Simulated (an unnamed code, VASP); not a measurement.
# Two plane-wave programs on HfTe2W2

INCAR

```
  ALGO = Fast
  EDIFF = 1E-6
  EDIFFG = -0.04
  ENCUT = 600
  GGA = PE
  IBRION = 2
  ISIF = 3
  ISMEAR = 0
  LASPH = T
  LCHARG = F
  LREAL = F
  LWAVE = F
  NELM = 80
  NSW = 90
  PREC = Accurate
  SIGMA = 0.1
```

The input KPOINTS:

```
k-points
0
Gamma
  6 6 4
```

Contents of POSCAR:

```
HfTe2W2
1.0
    4.5484733452      0.0000000000      0.0000000000
   -2.2742366726      3.9390934654      0.0000000000
    0.0000000000      0.0000000000      6.4496677298
Hf Te W
1 2 2
Direct
    0.0000000000      0.0000000000      0.0000000000
    0.6666666667      0.3333333333      0.3150318047
    0.3333333333      0.6666666667      0.6849681953
    0.6666666667      0.3333333333      0.8678123424
    0.3333333333      0.6666666667      0.1321876576
```

Input for the unnamed code:

```yaml
crystal:
  lattice:
    - [4.5484733452, 0.0, 0.0]
    - [-2.2742366726, 3.9390934654, 0.0]
    - [0.0, 0.0, 6.4496677298]
  atoms:
    - { symbol: Hf, position: [0.0, 0.0, 0.0] }
    - { symbol: Te, position: [0.6666666667, 0.3333333333, 0.3150318047] }
    - { symbol: Te, position: [0.3333333333, 0.6666666667, 0.6849681953] }
    - { symbol: W, position: [0.6666666667, 0.3333333333, 0.8678123424] }
    - { symbol: W, position: [0.3333333333, 0.6666666667, 0.1321876576] }
basis:
  ecutwfc: 420
kpoints:
  mp_grid: { grid: [6, 6, 4] }
hamiltonian:
  xc: pbe
scf:
  occupations: { method: gaussian, width: 0.1 }
  lower_state_search: "off"
output:
  forces: true
  stress: true
  eigenvalues: true
relax:
  adjacent_minimum: "off"
  f_tol: 0.04
  max_steps: 70
  cell: { stress_tol: 0.4 }
```

Change from the starting cell: species swapped into the SrAl2Ge2 type (P-3m1, No. 164).

Alike in both runs: task relaxation of cell and atoms; functional PBE; k mesh 6 × 6 × 4; occupations gaussian, width 0.1 eV; no spin polarisation.

|  | VASP | unnamed code |
| --- | --- | --- |
| version | VASP 6.6.1 | unnamed code |
| potentials or method | VASP PAW PBE potentials, release 64 (Hf_pv, Te, W_sv) | scalar-relativistic, plane waves, PAW |
| plane-wave cutoff (eV) | 600 | 420 |
| valence electrons in the cell | 50 | 86 |

VASP gave:

* gap on the k mesh at the Fermi level, each at its own relaxed structure (eV): none
* relaxed volume (Å³/atom): 23.08
* relaxed length of the cell vector where the two differ most in proportion (Å): 6.391

Task: What did the unnamed code give for the same quantities?

Result: gap on the k mesh at the Fermi level, each at its own relaxed structure (eV): none; relaxed volume (Å³/atom): 26.53; relaxed length of the cell vector where the two differ most in proportion (Å): 7.297.

A gap of «none» marks a metal or a gap that the smearing closes. One of these differences is far larger than is usual between the two programs; its cause wasn't traced. VASP's potentials hold 50 valence electrons a cell and the unnamed code's 86, so a difference there can come from the potentials and not from the codes.

Neither program's run includes spin-orbit coupling.

Run times:

- unnamed code: 124 s of wall time on 1 thread of an Intel Xeon Platinum 8259CL (Skylake/Cascade Lake), started by `dft run input.yaml --threads 1 --pin off --max-ram 2560MiB --backend cpu --events-out ev --progress --plain --runs-dir out`.

Each run was timed once on a shared host, so it is rough. The unnamed code's time covers its whole relaxation, of 12 steps. The unnamed code was a development build. These times show the scale of the cost.
